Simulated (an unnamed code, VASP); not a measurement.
MgF2: VASP beside the unnamed code

```xyz
3
Lattice="-1.7697 1.7697 2.5064 1.7697 -1.7697 2.5064 1.7697 1.7697 -2.5064" Properties=species:S:1:pos:R:3 pbc="T T T"
Mg    0.0000    0.0000    1.1878
F     0.0000    1.7697    2.4161
F     1.7697    0.0000    2.4161
```

Alike in both runs: functional PBE; k mesh 5 × 5 × 5; occupations gaussian, width 0.15 eV; no spin polarisation.

The unnamed code relaxed the structure, and its values are those at the end. VASP's run is a single point on that final structure, the one shown.

|  | VASP | unnamed code |
| --- | --- | --- |
| version | VASP 6.6.1 | unnamed code |
| potentials or method | VASP PAW PBE potentials, release 64 (Mg, F), cutoff 600 eV | scalar-relativistic, plane waves, PAW |
| valence electrons in the cell | 16 | 24 |

VASP gave:

```
gap on the k mesh at the Fermi level (eV) : 6.17
least direct gap on the mesh (eV)         : 6.74
pressure (GPa)                            : -1.6
rms of the force components (eV/Å)        : 0.027
```

Question: What did the unnamed code give for the same quantities?

Answer: gap on the k mesh at the Fermi level (eV): 6.21; least direct gap on the mesh (eV): 6.77; pressure (GPa): -0.5; rms of the force components (eV/Å): 0.027.

The functional is the same, so the differences come from potentials, cutoffs and numerics. VASP's potentials hold 16 valence electrons a cell and the unnamed code's 24, so a difference there can come from the potentials and not from the codes.

The k mesh is coarse, so the values compare programs but aren't converged.

Run times:

|  | VASP | unnamed code |
| --- | --- | --- |
| wall time | not given | 29 s |
| run on | 1 core | 1 thread |
| processor | Intel Xeon Platinum 8375C (Ice Lake) | Intel Xeon at 2.5 GHz (Skylake/Cascade Lake) |
| launch command | `mpirun -np 1 vasp_std > vasp.out` | `dft run input.yaml --threads 1 --pin off --max-ram 2560MiB --backend cpu --events-out ev --progress --plain --runs-dir out` |

Each time is that of a single run on a shared host, so it is rough. The unnamed code's time covers its whole relaxation, of 7 steps. The unnamed code was a development build.
